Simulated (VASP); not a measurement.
Write the native input for VASP 6.6.1 that does the following.

```yaml
Task: single point
Functional: PBE
Potentials_or_basis: VASP PAW PBE potentials, release 64 (Ga_d, Sb, As)
Cutoff: 520 eV
k_mesh: 4 × 2 × 4
Occupations: gaussian, width 0.1 eV
Spin: no spin polarisation
Dipole_correction: no
Further_INCAR_settings: ALGO = Normal; EDIFF = 1e-06; NBANDS = 46
```

The structure of Ga4Sb3As lies in POSCAR:

```
Ga4Sb3As
1.0
    4.0533096200      0.0000000000      0.0000000000
    0.0000000000      8.1066192500      0.0000000000
    0.0000000000      0.0000000000      5.7322454400
Ga Sb As
4 3 1
Direct
    0.0000000000      0.7500000000      0.0000000000
    0.5000000000      0.5000000000      0.5000000000
    0.0000000000      0.2500000000      0.0000000000
    0.5000000000      0.0000000000      0.5000000000
    0.5000000000      0.7500000000      0.7500000000
    0.0000000000      0.5000000000      0.2500000000
    0.5000000000      0.2500000000      0.7500000000
    0.0000000000      0.0000000000      0.2500000000
```

The input as run:

INCAR

```
SYSTEM = Ga4Sb3As
PREC     = Accurate       ! precision mode
ENCUT    = 520            ! plane-wave cutoff, eV
EDIFF    = 1E-6           ! SCF threshold, eV
ISMEAR   = 0              ! smearing method
SIGMA    = 0.1            ! smearing width, eV
LREAL    = .False.        ! projectors in reciprocal space
LASPH    = .True.         ! aspherical terms in the spheres
NELM     = 100            ! most SCF steps
ALGO     = Normal         ! electronic algorithm
ISIF     = 2              ! what is computed and relaxed
LWAVE    = .False.        ! write WAVECAR
LCHARG   = .False.        ! write CHGCAR
GGA      = PE             ! functional
NBANDS   = 46             ! bands
```

KPOINTS

```
Automatic mesh
0
Gamma
  4 2 4
  0 0 0
```

Potentials or basis: VASP PAW PBE potentials, release 64 (Ga_d, Sb, As).

Launch:

```console
$ cat potpaw_PBE.64/Ga_d/POTCAR potpaw_PBE.64/Sb/POTCAR potpaw_PBE.64/As/POTCAR > POTCAR
$ mpirun -np 1 vasp_std > vasp.out
```

Results of the run:

* Pressure: 14.8 GPa
* Largest force: 1.571 eV/Å
* Band gap on the k mesh: 0.52 eV (least direct gap 0.78 eV)

Caveat: the cell stands under pressure; semilocal functionals underestimate gaps, and a narrow one can read as zero; spin-orbit coupling is left out, which moves the levels of the heavy elements; forces of over 1 eV/Å act on the atoms, so gaps and moduli don't describe the material at rest.

It took 4.6 min on 1 thread of Intel Xeon 8259CL, on a shared host, peak memory 0.37 GiB.
